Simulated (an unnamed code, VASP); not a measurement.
One calculation of BN, two programs

File INCAR:

```
PREC = Accurate
ENCUT = 520
EDIFF = 1E-7
ISMEAR = 0
SIGMA = 0.05
LREAL = False
LASPH = True
NELM = 60
ALGO = Normal
ISIF = 2
LWAVE = False
LCHARG = False
GGA = PE
NBANDS = 36
```

File KPOINTS:

```
Automatic mesh
0
Gamma
  10 10 2
```

POSCAR

```
BN
1.0
    1.8123485118     -1.8123485118      0.0000000000
    1.8123485118      0.0000000000     -1.8123485118
    8.4040945858      8.4040945858      8.4040945858
B N
6 6
Direct
    1.0000000000      0.0000000000      0.3414181188
    0.3333333333      0.3333333333      0.1976510147
    0.6666666667      0.6666666667      0.4851852229
    1.0000000000      1.0000000000      0.7727194312
    0.3333333333      0.3333333333      0.6289523270
    0.6666666667      0.6666666667      0.0538839106
    0.6666666667      0.6666666667      0.3773598949
    0.0000000000      0.0000000000      0.2335927908
    0.3333333333      0.3333333333      0.5211269990
    0.6666666667      0.6666666667      0.8086612072
    0.0000000000      0.0000000000      0.6648941031
    0.3333333333      0.3333333333      0.0898256866
```

Input for the unnamed code:

```yaml
crystal:
  lattice:
    - [1.8123485118, -1.8123485118, 0.0]
    - [1.8123485118, 0.0, -1.8123485118]
    - [8.4040945858, 8.4040945858, 8.4040945858]
  atoms:
    - { symbol: B, position: [1.0, 0.0, 0.3414181188] }
    - { symbol: B, position: [0.3333333333, 0.3333333333, 0.1976510147] }
    - { symbol: B, position: [0.6666666667, 0.6666666667, 0.4851852229] }
    - { symbol: B, position: [1.0, 1.0, 0.7727194312] }
    - { symbol: B, position: [0.3333333333, 0.3333333333, 0.628952327] }
    - { symbol: B, position: [0.6666666667, 0.6666666667, 0.0538839106] }
    - { symbol: "N", position: [0.6666666667, 0.6666666667, 0.3773598949] }
    - { symbol: "N", position: [0.0, 0.0, 0.2335927908] }
    - { symbol: "N", position: [0.3333333333, 0.3333333333, 0.521126999] }
    - { symbol: "N", position: [0.6666666667, 0.6666666667, 0.8086612072] }
    - { symbol: "N", position: [0.0, 0.0, 0.6648941031] }
    - { symbol: "N", position: [0.3333333333, 0.3333333333, 0.0898256866] }
basis:
  ecutwfc: 420
kpoints:
  mp_grid: { grid: [10, 10, 2] }
hamiltonian:
  xc: pbe
scf:
  occupations: { method: gaussian, width: 0.05 }
output:
  forces: true
  stress: true
  eigenvalues: true
```

Alike in both runs: task single point; functional PBE; k mesh 10 × 10 × 2; occupations gaussian, width 0.05 eV; no spin polarisation.

|  | VASP | unnamed code |
| --- | --- | --- |
| version | VASP 6.6.1 | unnamed code |
| potentials or method | VASP PAW PBE potentials, release 64 (B, N) | scalar-relativistic, plane waves, PAW |
| plane-wave cutoff (eV) | 520 | 420 |
| valence electrons in the cell | 48 | 48 |

The unnamed code gave:

| Quantity | Value |
| --- | --- |
| gap on the k mesh at the Fermi level (eV) | none |
| pressure (GPa) | -4.1 |
| traceless stress, the component that is largest in VASP (GPa) | -1.08 |
| rms of the force components (eV/Å) | 0.944 |

What did VASP give for the same quantities?

gap on the k mesh at the Fermi level (eV): none; pressure (GPa): -3.9; traceless stress, the component that is largest in VASP (GPa): -1.11; rms of the force components (eV/Å): 0.944.

Atom by atom the forces differ by 0.004 eV/Å (rms over components). A gap of «none» marks a metal or a gap that the smearing closes. With one functional, cell and mesh, what is left measures potentials, basis and numerics.

Time and hardware:

- unnamed code: 3.6 s of wall time on 2 threads of an Intel Xeon Platinum 8488C (Sapphire Rapids), started by `dft run input.yaml --threads 2 --pin off --max-ram 5120MiB --backend cpu --events-out ev --progress --plain --runs-dir out`.

Each run was timed once on a host shared with other jobs, which can slow it. A time includes anything else that the run computed. The unnamed code was a development build. These times show the scale of the cost.
